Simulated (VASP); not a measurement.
# Y2F3 (P4/nmm) in VASP: relaxation of cell and atoms with PBE

Aim: the relaxation of cell and atoms of Y2F3 with PBE.

All numbers are computed with VASP 6.6.1; they aren't measurements. Logs are shortened: lines on timing, memory, paths and dates and some standing lists are left out, and cuts for length are marked.

## (1) The cell of the first run

It takes space group P4/nmm (No. 129, tetragonal). The conventional cell has a = 4.674 Å, b = 4.674 Å, c = 8.811 Å, α = 90.00°, β = 90.00°, γ = 90.00°. Y (site symmetry -4m2) has 2 F at 1.99 Å within 2.6 Å. Within 3.1 Å of Y (site symmetry -4m2) lie 6 F at 2.34 to 2.41 Å. F (site symmetry 2mm) has 2 Y at 1.99 to 2.41 Å within 2.6 Å. Within 3.1 Å of F (site symmetry 4mm) lie 4 Y at 2.34 Å.

The cell was generated, and may not be a known phase.

## (2) Relaxation of cell and atoms, PBE

File INCAR:

```
SYSTEM = Y2F3
  ALGO = Normal
  EDIFF = 1E-7
  EDIFFG = -0.08
  ENCUT = 600
  GGA = PE
  GGA_COMPAT = .FALSE.
  IBRION = 2
  ISIF = 3
  ISMEAR = 0
  LASPH = .TRUE.
  LCHARG = .FALSE.
  LREAL = .FALSE.
  LWAVE = .FALSE.
  NELM = 120
  NELMIN = 4
  NSW = 36
  PREC = Accurate
  SIGMA = 0.2
```

File KPOINTS:

```
k-points
0
G
  4 4 2
  0 0 0
```

File POSCAR:

```
Y2F3
1.0
    4.6740797000      0.0000000000      0.0000000000
    0.0000000000      4.6740797000      0.0000000000
    0.0000000000      0.0000000000      8.8108139300
Y F
4 6
Direct
    0.0000000000      0.0000000000      0.0000000000
    0.5000000000      0.5000000000      0.0000000000
    0.0000000000      0.0000000000      0.5000000000
    0.5000000000      0.5000000000      0.5000000000
    0.0000000000      0.0000000000      0.2263407400
    0.5000000000      0.5000000000      0.2263407400
    0.5000000000      0.5000000000      0.7736592600
    0.0000000000      0.0000000000      0.7736592600
    0.0000000000      0.5000000000      0.5079293500
    0.5000000000      0.0000000000      0.4920706500
```

Potentials or basis: VASP PAW PBE potentials, release 64 (Y_sv, F).

On the command line:

```sh
$ cat potpaw_PBE.64/Y_sv/POTCAR potpaw_PBE.64/F/POTCAR > POTCAR
$ mpirun -np 1 vasp_std > vasp.out
```

OUTCAR:

```text
SYSTEM = Y2F3
   EDIFF = 1E-7
   EDIFFG = -0.08
   ENCUT = 600
   GGA = PE
   IBRION = 2
   ISIF = 3
   ISMEAR = 0
   LASPH = .TRUE.
   LREAL = .FALSE.
   NELM = 120
   NELMIN = 4
   NSW = 36
   PREC = Accurate

 ion  position               nearest neighbor table
   1  0.000  0.000  0.000-   5 1.99   8 1.99   2 3.31   2 3.31   2 3.31   2 3.31
   2  0.500  0.500  0.000-   6 1.99   7 1.99   1 3.31   1 3.31   1 3.31   1 3.31
   3  0.000  0.000  0.500-   9 2.34  10 2.34   9 2.34  10 2.34   5 2.41   8 2.41   4 3.31   4 3.31
                             4 3.31   4 3.31
   4  0.500  0.500  0.500-   9 2.34  10 2.34  10 2.34   9 2.34   6 2.41   7 2.41   3 3.31   3 3.31
                             3 3.31   3 3.31
   5  0.000  0.000  0.226-   1 1.99   3 2.41
   6  0.500  0.500  0.226-   2 1.99   4 2.41
   7  0.500  0.500  0.774-   2 1.99   4 2.41
   8  0.000  0.000  0.774-   1 1.99   3 2.41
   9  0.000  0.500  0.508-   3 2.34   4 2.34   3 2.34   4 2.34
  10  0.500  0.000  0.492-   3 2.34   4 2.34   4 2.34   3 2.34

  LATTYP: Found a simple tetragonal cell.
 ALAT       =     4.6740797000
 C/A-ratio  =     1.8850371614

  Lattice vectors:

 A1 = (   4.6740797000,   0.0000000000,   0.0000000000)
 A2 = (   0.0000000000,   4.6740797000,   0.0000000000)
 A3 = (   0.0000000000,   0.0000000000,   8.8108139300)

Analysis of symmetry for initial positions (statically):
=====================================================================
 Subroutine PRICEL returns:
 Original cell was already a primitive cell.

 Routine SETGRP: Setting up the symmetry group for a
 simple tetragonal supercell.

 Subroutine GETGRP returns: Found 16 space group operations
 (whereof  8 operations were pure point group operations)
 out of a pool of 16 trial point group operations.

The static configuration has the point symmetry D_2d.
 The point group associated with its full space group is D_4h.

Analysis of symmetry for dynamics (positions and initial velocities):
=====================================================================
 Subroutine PRICEL returns:
 Original cell was already a primitive cell.

 Routine SETGRP: Setting up the symmetry group for a
 simple tetragonal supercell.

 Subroutine GETGRP returns: Found 16 space group operations
 (whereof  8 operations were pure point group operations)
 out of a pool of 16 trial point group operations.

The dynamic configuration has the point symmetry D_2d.
 The point group associated with its full space group is D_4h.

[... 90 lines left out ...]
   NGXF,Y,Z  is equivalent  to a cutoff of  28.45, 28.45, 26.42 a.u.
 SYSTEM =  Y2F3
   PREC   = accura    normal or accurate (medium, high low for compatibility)
   ISTART =      0    job   : 0-new  1-cont  2-samecut
   ICHARG =      2    charge: 1-file 2-atom 10-const
   ISPIN  =      1    spin polarized calculation?
   LNONCOLLINEAR =      F non collinear calculations
   LSORBIT =      F    spin-orbit coupling
   LASPH  =      T    aspherical Exc in radial PAW
   ENCUT  =  600.0 eV  44.10 Ry    6.64 a.u.   9.34  9.34 17.60*2*pi/ulx,y,z
   NELM   =    120;   NELMIN=  4; NELMDL= -5     # of ELM steps
   EDIFF  = 0.1E-06   stopping-criterion for ELM
   LREAL  =      F    real-space projection
   EDIFFG = -.8E-01   stopping-criterion for IOM
   NSW    =     36    number of steps for IOM
   IBRION =      2    ionic relax: 0-MD 1-quasi-New 2-CG
   NFREE  =      1    steps in history (QN), initial steepest desc. (CG)
   ISIF   =      3    stress and relaxation
   ISYM   =      2    0-nonsym 1-usesym 2-fastsym
   POTIM  = 0.5000    time-step for ionic-motion
   TEBEG  =    0.0;   TEEND  =   0.0 temperature during run
   PSTRESS=    0.0 pullay stress
   NELECT =      86.0000    total number of electrons
   NUPDOWN=      -1.0000    fix difference up-down
   EMIN   =  10.00;   EMAX   =-10.00  energy-range for DOS
   EFERMI =   0.00;   METHOD = LEGACY
   ISMEAR =     0;   SIGMA  =   0.20  broadening in eV -4-tet -1-fermi 0-gaus
   EFERMI_NEDOS =   21; number of points for ismear=-14 and -15
   IALGO  =     38    algorithm
   IMIX   =      4    mixing-type and parameters
     AMIX     =   0.40;   BMIX     =  1.00
     AMIX_MAG =   1.60;   BMIX_MAG =  1.00
  volume/ion in A,a.u.               =      19.25       129.90
  Fermi-wavevector in a.u.,A,eV,Ry     =   1.251521  2.365032 21.310879  1.566305
  Thomas-Fermi vector in A             =   2.385465
   LORBIT       =      0    0 simple, 1 ext, 2 COOP (PROOUT), +10 PAW based schemes
   GGA     = PE    functional components
   LHFCALC =     F    Hartree Fock is set to
   AEXX    =    0.0000 exact exchange contribution
   IVDW    =     0    specifies the selected vdW correction
   LEPSILON=     F    determine dielectric tensor
   LRPA    =     F    only Hartree local field effects (RPA)
 conjugate gradient relaxation of ions
 non-spin polarized calculation
 Gauss-broadening in eV      SIGMA  =   0.20
  energy-cutoff  :      600.00
  volume of cell :      192.49
 maximum number of plane-waves:      6459
 NGX is ok and might be reduce to    40

--------------------------------------- Ionic step        1  -------------------------------------------

 number of electron      86.0000052 magnetization

 Free energy of the ion-electron system (eV)
  ---------------------------------------------------
  ext. energy  EPLUGINS =         0.00000000
  ---------------------------------------------------
  free energy    TOTEN  =       -63.18833819 eV

  energy without entropy =      -63.05617055  energy(sigma->0) =      -63.12225437

------------------------ aborting loop because EDIFF is reached ----------------------------------------

  FORCE on cell =-STRESS in cart. coord.  units (eV):
  Direction    XX          YY          ZZ          XY          YZ          ZX
  --------------------------------------------------------------------------------------
  -------------------------------------------------------------------------------------
  Total        7.1246120      7.1246120     10.4784077      0.0000000      0.0000000      0.0000000
  in kB       59.3012083     59.3012083     87.2162916      0.0000000      0.0000000      0.0000000
  external PRESSURE =      68.6062361 kB  Pullay stress =       0.0000000 kB
[... 251 lines left out ...]
--------------------------------------- Ionic step        7  -------------------------------------------

 number of electron      85.9999952 magnetization

 Free energy of the ion-electron system (eV)
  ---------------------------------------------------
  ext. energy  EPLUGINS =         0.00000000
  ---------------------------------------------------
  free energy    TOTEN  =       -65.39174478 eV

  energy without entropy =      -65.34061597  energy(sigma->0) =      -65.36618038

 E-fermi :   3.3485     XC(G=0):  -8.6671

 val. band max:        3.2893332084   @ k =   0.2500   0.0000   0.0000
 cond. band min:       3.3692229609   @ k =   0.2500   0.0000   0.5000
 fundamental gap:      0.0798897524
 Fermi energy:         3.3485471681

 k-point     1 :       0.0000    0.0000    0.0000
  band No.  band energies     occupation
      1     -41.4455      2.00000
      2     -41.3748      2.00000
      3     -40.2534      2.00000
      4     -40.1943      2.00000
      5     -23.8990      2.00000
      6     -23.8136      2.00000
[... 674 lines left out ...]
  FREE ENERGIE OF THE ION-ELECTRON SYSTEM (eV)
  ---------------------------------------------------
  free  energy   TOTEN  =       -65.3917447810 eV

  energy  without entropy=      -65.3406159745  energy(sigma->0) =      -65.36618038

 reached required accuracy - stopping structural energy minimisation
```

CONTCAR:

```text
Y2F3
   1.00000000000000
     4.9235816405936932    0.0000000000000000    0.0000000000000000
     0.0000000000000000    4.9235816405936932    0.0000000000000000
     0.0000000000000000   -0.0000000000000000    8.6988938794053450
  Y               F
     4     6
Direct
     1.0000000000000000    0.0000000000000000    0.0000000000000000
     0.5000000000000000    0.5000000000000000    0.0000000000000000
     0.0000000000000000    0.0000000000000000    0.5000000000000000
     0.5000000000000000    0.5000000000000000    0.5000000000000000
     1.0000000000000000    0.0000000000000000    0.2541766544943957
     0.5000000000000000    0.5000000000000000    0.2541766544943957
     0.5000000000000000    0.5000000000000000    0.7458233455056044
     0.0000000000000000    0.0000000000000000    0.7458233455056044
     0.0000000000000000    0.5000000000000000    0.5061892015662941
     0.5000000000000000    1.0000000000000000    0.4938107984337060

  0.00000000E+00  0.00000000E+00  0.00000000E+00
  0.00000000E+00  0.00000000E+00  0.00000000E+00
  0.00000000E+00  0.00000000E+00  0.00000000E+00
  0.00000000E+00  0.00000000E+00  0.00000000E+00
  0.00000000E+00  0.00000000E+00  0.00000000E+00
  0.00000000E+00  0.00000000E+00  0.00000000E+00
  0.00000000E+00  0.00000000E+00  0.00000000E+00
  0.00000000E+00  0.00000000E+00  0.00000000E+00
  0.00000000E+00  0.00000000E+00  0.00000000E+00
  0.00000000E+00  0.00000000E+00  0.00000000E+00
```

It took 25 min on 1 thread of Oxide Virtual Turin-like, shared host; peak memory 0.38 GiB.

What came out:

- Free energy: -65.3917 eV
- Relaxed volume: 21.09 Å³/atom
- Relaxed cell: a = 4.924 Å, b = 4.924 Å, c = 8.699 Å, α = 90.00°, β = 90.00°, γ = 90.00°
- Space group after relaxing (to 0.1 Å): P4/nmm (No. 129)
- Energy gained by relaxing: 220.3 meV/atom
- Ionic steps: 7
- Pressure after relaxing: 0.1 GPa
- Largest force after relaxing: 0.078 eV/Å
- Band gap on the k mesh: zero (bands 43 and 44 overlap by 1.46 eV)

Forces on the atoms (eV/Å):
```
Y    0.000  0.000  0.000
Y    0.000  0.000  0.000
Y    0.000  0.000  0.000
Y    0.000  0.000  0.000
F    0.000  0.000 -0.020
F    0.000  0.000 -0.020
F    0.000  0.000  0.020
F    0.000  0.000  0.020
F    0.000  0.000 -0.078
F    0.000  0.000  0.078
```

Stress tensor (GPa, compression positive):
```
0.09 0.00 0.00
0.00 0.09 0.00
0.00 0.00 0.01
```

The path:
```
step  energy change (eV)  largest force (eV/Å)  pressure (GPa)  volume (Å³)
   1              0.0000                3.7752            6.86       192.49
   2             -1.3249                0.7490           -3.80       216.36
   3             -1.3435                0.9404           -2.86       212.57
   4             -2.1369                0.7003            0.56       212.29
   5             -2.1966                0.1239           -0.49       212.43
   6             -2.1966                0.1693           -0.40       212.42
   7             -2.2034                0.0776            0.06       210.88
```

Final structure:
```
CELL_PARAMETERS angstrom
4.92358 0.00000 0.00000
0.00000 4.92358 0.00000
0.00000 0.00000 8.69889
ATOMIC_POSITIONS crystal
Y 0.00000 0.00000 0.00000
Y 0.50000 0.50000 0.00000
Y 0.00000 0.00000 0.50000
Y 0.50000 0.50000 0.50000
F 0.00000 0.00000 0.25418
F 0.50000 0.50000 0.25418
F 0.50000 0.50000 0.74582
F 0.00000 0.00000 0.74582
F 0.00000 0.50000 0.50619
F 0.50000 0.00000 0.49381
```

Levels at points of the mesh, in eV from the Fermi level:
```tsv
k point	band 38	band 39	band 40	band 41	band 42	band 43	band 44	band 45	band 46	band 47
(0.00, 0.00, 0.00)	-7.17	-6.97	-6.97	-3.03	-1.92	-1.12	-0.79	-0.34	0.45	0.45
(0.50, 0.00, 0.00)	-7.18	-7.18	-7.18	-1.01	-1.01	0.36	0.36	1.09	1.09	1.19
(0.50, 0.50, 0.00)	-7.15	-6.93	-6.93	-0.77	-0.77	0.50	0.50	0.54	0.54	1.09
(0.00, 0.00, 0.50)	-7.13	-7.06	-7.06	-2.98	-1.92	-1.11	-0.96	-0.35	0.62	0.62
(0.50, 0.00, 0.50)	-7.28	-7.20	-7.20	-0.99	-0.99	0.36	0.36	1.00	1.00	1.08
(0.50, 0.50, 0.50)	-7.07	-7.01	-7.01	-0.76	-0.76	0.48	0.48	0.80	0.80	1.01
```

Caveat: the relaxation stopped at a loose force limit of 0.08 eV/Å, so its end isn't a converged minimum.

The gap in the log of VASP goes by the Fermi energy; the results here count the filled bands.